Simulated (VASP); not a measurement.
# Na (P6_3/mmc) in VASP: notebook

Runs on Na. Level: RPBE. Tasks: relaxation of cell and atoms, single point.

All numbers are computed with VASP 6.6.1; they aren't measurements. Logs are shortened: lines on timing, memory, paths and dates and some standing lists are left out, and cuts for length are marked.

### 1 The cell of the first run

The structure is hexagonal, space group P6_3/mmc (No. 194). The conventional cell has a = 3.764 Å, b = 3.764 Å, c = 6.147 Å, α = 90.00°, β = 90.00°, γ = 120.00°. Na (site symmetry -6m2) has 12 Na at 3.76 Å within 4.9 Å.

This isn't the form of Na at room conditions, which is bcc.

### 2 Relaxation of cell and atoms, RPBE

File INCAR:

```
ALGO = Normal
EDIFF = 1E-6
EDIFFG = -0.01
ENCUT = 600
GGA = RP
IBRION = 2
ISIF = 3
ISMEAR = -1
LASPH = T
LCHARG = F
LREAL = F
LWAVE = F
NELM = 80
NSW = 80
PREC = Accurate
SIGMA = 0.1
```

File KPOINTS:

```
k-points
0
Gamma
  10 10 5
```

File POSCAR:

```
Na
1.0
    3.7640418302      0.0000000000      0.0000000000
   -1.8820209151      3.2597558458      0.0000000000
    0.0000000000      0.0000000000      6.1466803087
Na
2
Direct
    0.3333333333      0.6666666667      0.2500000000
    0.6666666667      0.3333333333      0.7500000000
```

Potentials or basis: VASP PAW PBE potentials, release 64 (Na_pv).

The run is started by

```
$ cat potpaw_PBE.64/Na_pv/POTCAR > POTCAR
$ mpirun -np 1 vasp_std > vasp.out
```

OUTCAR:

```text
EDIFF = 1E-6
   EDIFFG = -0.01
   ENCUT = 600
   GGA = RP
   IBRION = 2
   ISIF = 3
   ISMEAR = -1
   LASPH = T
   LREAL = F
   NELM = 80
   NSW = 80
   PREC = Accurate

 ion  position               nearest neighbor table
   1  0.333  0.667  0.250-
   2  0.667  0.333  0.750-

  LATTYP: Found a hexagonal cell.
 ALAT       =     3.7640418302
 C/A-ratio  =     1.6330000000

  Lattice vectors:

 A1 = (   3.7640418302,   0.0000000000,   0.0000000000)
 A2 = (  -1.8820209151,   3.2597558458,   0.0000000000)
 A3 = (   0.0000000000,   0.0000000000,   6.1466803087)

Analysis of symmetry for initial positions (statically):
=====================================================================
 Subroutine PRICEL returns:
 Original cell was already a primitive cell.

 Routine SETGRP: Setting up the symmetry group for a
 hexagonal supercell.

 Subroutine GETGRP returns: Found 24 space group operations
 (whereof 12 operations were pure point group operations)
 out of a pool of 24 trial point group operations.

The static configuration has the point symmetry D_3d.
 The point group associated with its full space group is D_6h.

Analysis of symmetry for dynamics (positions and initial velocities):
=====================================================================
 Subroutine PRICEL returns:
 Original cell was already a primitive cell.

 Routine SETGRP: Setting up the symmetry group for a
 hexagonal supercell.

 Subroutine GETGRP returns: Found 24 space group operations
 (whereof 12 operations were pure point group operations)
 out of a pool of 24 trial point group operations.

The dynamic configuration has the point symmetry D_3d.
 The point group associated with its full space group is D_6h.

 Subroutine INISYM returns: Found 24 space group operations
 (whereof 12 operations are pure point group operations),
 and found     1 'primitive' translations

----------------------------------------------------------------------------------------

                                     Primitive cell

  volume of cell :      75.4189

  direct lattice vectors                    reciprocal lattice vectors
     3.764041830  0.000000000  0.000000000     0.265671862  0.153385721  0.000000000
    -1.882020915  3.259755846  0.000000000     0.000000000  0.306771442  0.000000000
     0.000000000  0.000000000  6.146680309     0.000000000  0.000000000  0.162689444

  length of vectors
     3.764041830  3.764041830  6.146680309     0.306771442  0.306771442  0.162689444

  position of ions in fractional coordinates (direct lattice)
     0.333333333  0.666666667  0.250000000
     0.666666667  0.333333333  0.750000000

  ion indices of the primitive-cell ions
   primitive index   ion index
                 1           1
                 2           2

----------------------------------------------------------------------------------------

 KPOINTS: k-points

Automatic generation of k-mesh.
 Grid dimensions read from file:
 generate k-points for:   10   10    5

 Generating k-lattice:

  Cartesian coordinates                     Fractional coordinates (reciprocal lattice)
     0.026567186  0.015338572  0.000000000     0.100000000 -0.000000000  0.000000000
     0.000000000  0.030677144  0.000000000     0.000000000  0.100000000  0.000000000
     0.000000000  0.000000000  0.032537889     0.000000000  0.000000000  0.200000000

  Length of vectors
     0.030677144  0.030677144  0.032537889

  Shift w.r.t. Gamma in fractional coordinates (k-lattice)
     0.000000000  0.000000000  0.000000000

 Subroutine IBZKPT returns following result:
 ===========================================

 Found     42 irreducible k-points:

 Following reciprocal coordinates:
            Coordinates               Weight
  0.000000  0.000000  0.000000      1.000000
  0.100000  0.000000  0.000000      6.000000
  0.200000  0.000000  0.000000      6.000000
  0.300000  0.000000  0.000000      6.000000
  0.400000  0.000000  0.000000      6.000000
  0.500000  0.000000  0.000000      3.000000
[... 16 lines left out ...]
  0.300000  0.100000  0.200000     24.000000
  0.400000  0.100000  0.200000     24.000000
 [... further k-points ...]
   k-points           NKPTS =     42   k-points in BZ     NKDIM =     42   number of bands    NBANDS=     11
   number of dos      NEDOS =    301   number of ions     NIONS =      2
   total plane-waves  NPLWV =  45000
   dimension x,y,z NGX =    30 NGY =   30 NGZ =   50
   dimension x,y,z NGXF=    60 NGYF=   60 NGZF=  100
   ions per type =               2
   NGX,Y,Z   is equivalent  to a cutoff of  13.25, 13.25, 13.52 a.u.
   NGXF,Y,Z  is equivalent  to a cutoff of  26.50, 26.50, 27.05 a.u.
 SYSTEM =  unknown system
   PREC   = accura    normal or accurate (medium, high low for compatibility)
   ISTART =      0    job   : 0-new  1-cont  2-samecut
   ICHARG =      2    charge: 1-file 2-atom 10-const
   ISPIN  =      1    spin polarized calculation?
   LNONCOLLINEAR =      F non collinear calculations
   LSORBIT =      F    spin-orbit coupling
   LASPH  =      T    aspherical Exc in radial PAW
   ENCUT  =  600.0 eV  44.10 Ry    6.64 a.u.   7.52  7.52 12.28*2*pi/ulx,y,z
   NELM   =     80;   NELMIN=  2; NELMDL= -5     # of ELM steps
   EDIFF  = 0.1E-05   stopping-criterion for ELM
   LREAL  =      F    real-space projection
   EDIFFG = -.1E-01   stopping-criterion for IOM
   NSW    =     80    number of steps for IOM
   IBRION =      2    ionic relax: 0-MD 1-quasi-New 2-CG
   NFREE  =      1    steps in history (QN), initial steepest desc. (CG)
   ISIF   =      3    stress and relaxation
   ISYM   =      2    0-nonsym 1-usesym 2-fastsym
   POTIM  = 0.5000    time-step for ionic-motion
   TEBEG  =    0.0;   TEEND  =   0.0 temperature during run
   PSTRESS=    0.0 pullay stress
   NELECT =      14.0000    total number of electrons
   NUPDOWN=      -1.0000    fix difference up-down
   EMIN   =  10.00;   EMAX   =-10.00  energy-range for DOS
   EFERMI =   0.00;   METHOD = LEGACY
   ISMEAR =    -1;   SIGMA  =   0.10  broadening in eV -4-tet -1-fermi 0-gaus
   EFERMI_NEDOS =   21; number of points for ismear=-14 and -15
   IALGO  =     38    algorithm
   IMIX   =      4    mixing-type and parameters
     AMIX     =   0.40;   BMIX     =  1.00
     AMIX_MAG =   1.60;   BMIX_MAG =  1.00
  volume/ion in A,a.u.               =      37.71       254.48
  Fermi-wavevector in a.u.,A,eV,Ry     =   0.933879  1.764776 11.866059  0.872131
  Thomas-Fermi vector in A             =   2.060627
   LORBIT       =      0    0 simple, 1 ext, 2 COOP (PROOUT), +10 PAW based schemes
   GGA     = RP    functional components
   LHFCALC =     F    Hartree Fock is set to
   AEXX    =    0.0000 exact exchange contribution
   IVDW    =     0    specifies the selected vdW correction
   LEPSILON=     F    determine dielectric tensor
   LRPA    =     F    only Hartree local field effects (RPA)
 conjugate gradient relaxation of ions
 non-spin polarized calculation
  energy-cutoff  :      600.00
  volume of cell :       75.42
 maximum number of plane-waves:      2541
   NGX = 15   NGY = 15   NGZ = 25

--------------------------------------- Ionic step        1  -------------------------------------------

 number of electron      14.0000002 magnetization

 Free energy of the ion-electron system (eV)
  ---------------------------------------------------
  ext. energy  EPLUGINS =         0.00000000
  ---------------------------------------------------
  free energy    TOTEN  =        -2.40326070 eV

  energy without entropy =       -2.37017550  energy(sigma->0) =       -2.38671810

------------------------ aborting loop because EDIFF is reached ----------------------------------------

  FORCE on cell =-STRESS in cart. coord.  units (eV):
  Direction    XX          YY          ZZ          XY          YZ          ZX
  --------------------------------------------------------------------------------------
  -------------------------------------------------------------------------------------
  Total        0.1977580      0.1977580      0.1984351     -0.0000000     -0.0000000      0.0000000
  in kB        4.2011134      4.2011134      4.2154978     -0.0000000     -0.0000000      0.0000000
  external PRESSURE =       4.2059082 kB  Pullay stress =       0.0000000 kB

 VOLUME and BASIS-vectors are now :
 -----------------------------------------------------------------------------
  energy-cutoff  :      600.00
  volume of cell :       75.42
      direct lattice vectors                 reciprocal lattice vectors
     3.764041830  0.000000000  0.000000000     0.265671862  0.153385721  0.000000000
    -1.882020915  3.259755846  0.000000000     0.000000000  0.306771442  0.000000000
     0.000000000  0.000000000  6.146680309     0.000000000  0.000000000  0.162689444
[... 109 lines left out ...]
 POSITION                                       TOTAL-FORCE (eV/Angst)
 -----------------------------------------------------------------------------------
     -0.00000      2.23901      1.58338         0.000000     -0.000000      0.000000
      1.93904      1.11950      4.75015        -0.000000      0.000000     -0.000000
 -----------------------------------------------------------------------------------
    total drift:                               -0.000000      0.000000      0.000000

  FREE ENERGIE OF THE ION-ELECTRON SYSTEM (eV)
  ---------------------------------------------------
  free  energy   TOTEN  =        -2.4054196856 eV

  energy  without entropy=       -2.3707484755  energy(sigma->0) =       -2.38808408

--------------------------------------- Ionic step        5  -------------------------------------------

 number of electron      13.9999981 magnetization

 Free energy of the ion-electron system (eV)
  ---------------------------------------------------
  ext. energy  EPLUGINS =         0.00000000
  ---------------------------------------------------
  free energy    TOTEN  =        -2.40785545 eV

  energy without entropy =       -2.37384312  energy(sigma->0) =       -2.39084929

 E-fermi :   0.2240     XC(G=0):  -6.2120

 val. band max:        0.1463285395   @ k =   0.2000   0.2000   0.4000
 cond. band min:       0.2786518885   @ k =   0.3000   0.1000   0.4000
 fundamental gap:      0.1323233490
 Fermi energy:         0.2240262253

 k-point     1 :       0.0000    0.0000    0.0000
  band No.  band energies     occupation
      1     -24.7303      2.00000
      2     -24.7077      2.00000
      3     -24.7077      2.00000
      4     -24.7039      2.00000
      5     -24.7039      2.00000
      6     -24.7036      2.00000
      7      -2.8857      2.00000
      8       0.7701      0.00847
      9       1.1643      0.00016
     10       9.8402      0.00000
     11       9.8402      0.00000

 k-point     2 :       0.1000    0.0000    0.0000
  band No.  band energies     occupation
      1     -24.7295      2.00000
      2     -24.7096      2.00000
      3     -24.7083      2.00000
      4     -24.7059      2.00000
      5     -24.7042      2.00000
      6     -24.7040      2.00000
      7      -2.7449      2.00000
      8       0.8966      0.00240
      9       1.3015      0.00004
     10       7.8459      0.00000
     11       8.9461      0.00000
[... 295 lines left out ...]
 k-point    24 :       0.4000    0.1000    0.2000
  band No.  band energies     occupation
      1     -24.7282      2.00000
      2     -24.7247      2.00000
      3     -24.7167      2.00000
      4     -24.7137      2.00000
      5     -24.7103      2.00000
      6     -24.7086      2.00000
      7       0.1453      1.37437
      8       1.4385      0.00001
      9       2.4322      0.00000
     10       3.6775      0.00000
     11       5.0547      0.00000

 [... further k-points ...]

------------------------ aborting loop because EDIFF is reached ----------------------------------------

  FORCE on cell =-STRESS in cart. coord.  units (eV):
  Direction    XX          YY          ZZ          XY          YZ          ZX
  --------------------------------------------------------------------------------------
  -------------------------------------------------------------------------------------
  Total       -0.0073629     -0.0073629     -0.0082674      0.0000000      0.0000000      0.0000000
  in kB       -0.1483255     -0.1483255     -0.1665478      0.0000000      0.0000000      0.0000000
  external PRESSURE =      -0.1543996 kB  Pullay stress =       0.0000000 kB

 VOLUME and BASIS-vectors are now :
 -----------------------------------------------------------------------------
  energy-cutoff  :      600.00
  volume of cell :       79.53
      direct lattice vectors                 reciprocal lattice vectors
     3.831182148  0.000000000  0.000000000     0.261016042  0.150697682  0.000000000
    -1.915591074  3.317901067 -0.000000000    -0.000000000  0.301395364  0.000000000
     0.000000000 -0.000000000  6.256695850    -0.000000000  0.000000000  0.159828770

 POSITION                                       TOTAL-FORCE (eV/Angst)
 -----------------------------------------------------------------------------------
     -0.00000      2.21193      1.56417        -0.000000      0.000000     -0.000000
      1.91559      1.10597      4.69252         0.000000     -0.000000      0.000000
 -----------------------------------------------------------------------------------
    total drift:                               -0.000000      0.000000      0.000000

  FREE ENERGIE OF THE ION-ELECTRON SYSTEM (eV)
  ---------------------------------------------------
  free  energy   TOTEN  =        -2.4078554542 eV

  energy  without entropy=       -2.3738431214  energy(sigma->0) =       -2.39084929

 reached required accuracy - stopping structural energy minimisation
```

Run time: 83 s. Hardware: 1 thread of Oxide Virtual Turin-like, shared host; peak memory 0.18 GiB.

What came out:

| Item | Value |
| --- | --- |
| Free energy | -2.4079 eV |
| Relaxed volume | 39.77 Å³/atom |
| Relaxed cell | a = 3.831 Å, b = 3.831 Å, c = 6.257 Å, α = 90.00°, β = 90.00°, γ = 120.00° |
| Space group after relaxing (to 0.1 Å) | P6_3/mmc (No. 194) |
| Energy gained by relaxing | 2.3 meV/atom |
| Ionic steps | 5 |
| Pressure after relaxing | 0.0 GPa |
| Band gap on the k mesh | zero (bands 7 and 8 overlap by 2.89 eV) |

The path:
| step | energy change (eV) | largest force (eV/Å) | pressure (GPa) | volume (Å³) |
| --- | --- | --- | --- | --- |
| 1 | 0.0000 | 0.0000 | 0.42 | 75.42 |
| 2 | -0.0022 | 0.0000 | 0.27 | 76.50 |
| 3 | -0.0044 | 0.0000 | 0.09 | 78.47 |
| 4 | -0.0022 | 0.0000 | -0.23 | 82.49 |
| 5 | -0.0046 | 0.0000 | -0.02 | 79.53 |

Final structure:
```
Na
1.0
     3.83118    0.00000    0.00000
    -1.91559    3.31790    0.00000
     0.00000    0.00000    6.25670
Na
2
Direct
  0.33333 0.66667 0.25000
  0.66667 0.33333 0.75000
```

Levels at points of the mesh, in eV from the Fermi level:
| k point | band 4 | band 5 | band 6 | band 7 | band 8 | band 9 | band 10 | band 11 |
| --- | --- | --- | --- | --- | --- | --- | --- | --- |
| (0.00, 0.00, 0.00) | -24.93 | -24.93 | -24.93 | -3.11 | 0.55 | 0.94 | 9.62 | 9.62 |
| (0.50, 0.00, 0.00) | -24.94 | -24.93 | -24.93 | 0.25 | 0.36 | 3.73 | 3.74 | 4.19 |

Caveat: the PAW data sets were made with another functional, which shifts forces and pressure a little.

[end of part 1 of 2]

The gap in the log of VASP goes by the Fermi energy; the results here count the filled bands.